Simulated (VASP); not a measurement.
Set up this calculation in VASP 6.6.1, as the native input.

| Property | Result |
| --- | --- |
| Task | single point |
| Functional | PBE |
| Potentials or basis | VASP PAW PBE potentials, release 64 (B, As) |
| Cutoff | 520 eV |
| k mesh | 9 × 9 × 10 |
| Occupations | gaussian, width 0.1 eV |
| Spin | no spin polarisation |
| Dipole correction | no |
| Further INCAR settings | ALGO = Normal; EDIFF = 1e-07; NBANDS = 20 |

The structure of B6As lies in POSCAR:

```
B6As
1.0
    5.4577668847      0.0000000000      0.0000000000
   -2.7288834423      4.7265647701      0.0000000000
    0.0000000000      0.0000000000      3.7177788935
B As
6 1
Direct
    0.3516535247      0.0000000000      0.0000000000
    0.0000000000      0.3516535247      0.0000000000
    0.6483464753      0.6483464753      0.0000000000
    0.6483464753      0.0000000000      0.0000000000
    0.0000000000      0.6483464753      0.0000000000
    0.3516535247      0.3516535247      0.0000000000
    0.0000000000      0.0000000000      0.0000000000
```

The cell was built from a structure type or drawn by symmetry, and may not be a known phase.

These files were run (other wordings do the same):

INCAR

```
SYSTEM = B6As
  PREC = Accurate
  ENCUT = 520
  EDIFF = 1E-7
  ISMEAR = 0
  SIGMA = 0.1
  LREAL = .False.
  LASPH = .True.
  NELM = 100
  ALGO = Normal
  ISIF = 2
  LWAVE = .False.
  LCHARG = .False.
  GGA = PE
  NBANDS = 20
```

KPOINTS

```
regular mesh
0
Gamma
  9 9 10
  0 0 0
```

Potentials or basis: VASP PAW PBE potentials, release 64 (B, As).

Run with:

```bash
$ cat potpaw_PBE.64/B/POTCAR potpaw_PBE.64/As/POTCAR > POTCAR
$ mpirun -np 1 vasp_std > vasp.out
```

Results of the run:

The pressure is 0.6 GPa. The largest force is 0.106 eV/Å and the band gap on the k mesh is zero (an odd number of electrons rules out a gap without spin polarisation).

Caveat: this functional lacks dispersion, which binds the layers, so the pressure and a relaxed spacing across them are unreliable.

Wall time 63 s on 1 thread of Intel(R) Xeon(R) 6975P-C (Granite Rapids) (shared host), peak memory 0.28 GiB.
